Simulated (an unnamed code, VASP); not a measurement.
# CuI2: VASP beside the unnamed code

INCAR

```
SYSTEM = CuI2
PREC = Accurate ; ENCUT = 600
EDIFF = 1E-7 ; ISMEAR = -1
SIGMA = 0.03 ; LREAL = .False.
LASPH = .True. ; NELM = 80
ALGO = Normal ; ISIF = 3
LWAVE = .False. ; LCHARG = .False.
GGA = PE ; IBRION = 2
NSW = 100 ; EDIFFG = -0.005
```

The input KPOINTS:

```
Automatic mesh
0
Gamma
  12 12 12
  0 0 0
```

POSCAR

```
CuI2
1.0
    0.0000000000      3.0168723440      3.0168723440
    3.0168723440      0.0000000000      3.0168723440
    3.0168723440      3.0168723440      0.0000000000
Cu I
1 2
Direct
    0.0000000000      0.0000000000      0.0000000000
    0.2500000000      0.2500000000      0.2500000000
    0.7500000000      0.7500000000      0.7500000000
```

Input for the unnamed code:

```yaml
crystal:
  lattice:
    - [0.0, 3.016872344, 3.016872344]
    - [3.016872344, 0.0, 3.016872344]
    - [3.016872344, 3.016872344, 0.0]
  atoms:
    - { symbol: Cu, position: [0.0, 0.0, 0.0] }
    - { symbol: I, position: [0.25, 0.25, 0.25] }
    - { symbol: I, position: [0.75, 0.75, 0.75] }
kpoints:
  mp_grid: { grid: [12, 12, 12] }
scf:
  occupations: { method: fermi_dirac, width: 0.03 }
hamiltonian:
  xc: pbe
  pseudopotentials: { kind: paw }
output:
  forces: true
  stress: true
  write_density: true
  write_potential: true
  elf: true
  volumetric_format: npy
relax:
  f_tol: 0.005
  max_steps: 80
  cell: {}
```

Alike in both runs: task relaxation of cell and atoms; functional PBE; k mesh 12 × 12 × 12; occupations fermi-dirac, width 0.03 eV; no spin polarisation.

|  | VASP | unnamed code |
| --- | --- | --- |
| version | VASP 6.6.1 | unnamed code |
| potentials or method | VASP PAW PBE potentials, release 64 (Cu, I) | PAW with the unnamed code's default frozen-core files, scalar-relativistic |
| plane-wave cutoff (eV) | 600 | 420 |
| valence electrons in the cell | 25 | 53 |

```csv
,VASP,unnamed code,unnamed code less VASP
relaxed volume (Å³/atom),30.64,30.74,+0.105
relaxed length of the cell vector where the two differ most in proportion (Å),5.066,5.071,+0.0058
```

VASP's potentials hold 25 valence electrons a cell and the unnamed code's 53, so a difference there can come from the potentials and not from the codes.

Spin-orbit coupling is off throughout. Noted on VASP's run: the volume moved by over 15 %.

Run times:

- unnamed code: 130 s of wall time on 1 thread (processor not recorded), started by `dft run input.yaml --threads 1 --pin off --max-ram 3072MiB --backend cpu --events-out ev --progress --plain --runs-dir out`.

Each time is that of a single run on a shared host, so it is rough. The unnamed code's time covers its whole relaxation, of 12 steps. The unnamed code was a development build. These times show the scale of the cost.
